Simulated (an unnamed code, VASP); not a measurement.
## MgO: VASP beside the unnamed code

```
Mg O
1.0
     0.00000    2.10217    2.10953
     2.10217    0.00000    2.10953
     2.10217    2.10217    0.00000
Mg O
1 1
Direct
  0.00000 0.00000 0.00000
  0.50000 0.50000 0.50000
```

Change from the starting cell: uniaxial_z strain +0.3%.

Alike in both runs: task single point; functional r2SCAN; k mesh 10 × 10 × 10; no spin polarisation.

|  | VASP | unnamed code |
| --- | --- | --- |
| version | VASP 6.6.1 | unnamed code |
| potentials or method | VASP PAW PBE potentials, release 64 (Mg_sv, O) | plane waves, PAW |
| plane-wave cutoff (eV) | 920 | 500 |
| occupations | gaussian, width 0.01 eV | fixed |
| valence electrons in the cell | 16 | 16 |

The unnamed code gave:

```
gap on the k mesh at the Fermi level (eV)                     : 5.64
pressure (GPa)                                                : -0.6
traceless stress, the component that is largest in VASP (GPa) : -0.49
```

Question: Estimate VASP's values.

Answer: gap on the k mesh at the Fermi level (eV): 5.66; pressure (GPa): -0.1; traceless stress, the component that is largest in VASP (GPa): -0.51.

VASP's potentials were made for PBE, not for r2SCAN.
